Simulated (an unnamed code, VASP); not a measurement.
**One calculation of Cu3N, two programs**

```
Cu N
1.0
     3.75068    0.00000    0.00000
     0.00000    3.75068    0.00000
     0.00000    0.00000    3.75068
Cu N
3 1
Direct
  0.50000 0.00000 0.00000
  0.00000 0.50000 0.00000
  0.00000 0.00000 0.50000
  0.00000 0.00000 0.00000
```

Alike in both runs: task single point; functional PBE; k mesh 6 × 6 × 6; occupations fermi-dirac, width 0.02 eV; no spin polarisation.

|  | VASP | unnamed code |
| --- | --- | --- |
| version | VASP 6.6.1 | unnamed code |
| potentials or method | VASP PAW PBE potentials, release 64 (Cu_sv_GW, N) | plane waves, PAW |
| plane-wave cutoff (eV) | 820 | 420 |
| valence electrons in the cell | 62 | 62 |

```tsv
	VASP	unnamed code	unnamed code less VASP
pressure (GPa)	7.1	8.3	+1.13
```

Run times:

|  | VASP | unnamed code |
| --- | --- | --- |
| wall time | not given | 1.1 s |
| run on | 1 core | 2 threads |
| processor | Intel Xeon Platinum 8259CL (Skylake/Cascade Lake) | Arm Neoverse V2 |
| launch command | `mpirun -np 1 vasp_std > vasp.out` | `dft run input.yaml --threads 2 --pin off --max-ram 3686MiB --backend cpu --events-out ev --progress --plain --runs-dir out` |

Each time is that of a single run on a host shared with other jobs, which can slow it. A time includes anything else that the run computed. The unnamed code was a development build.
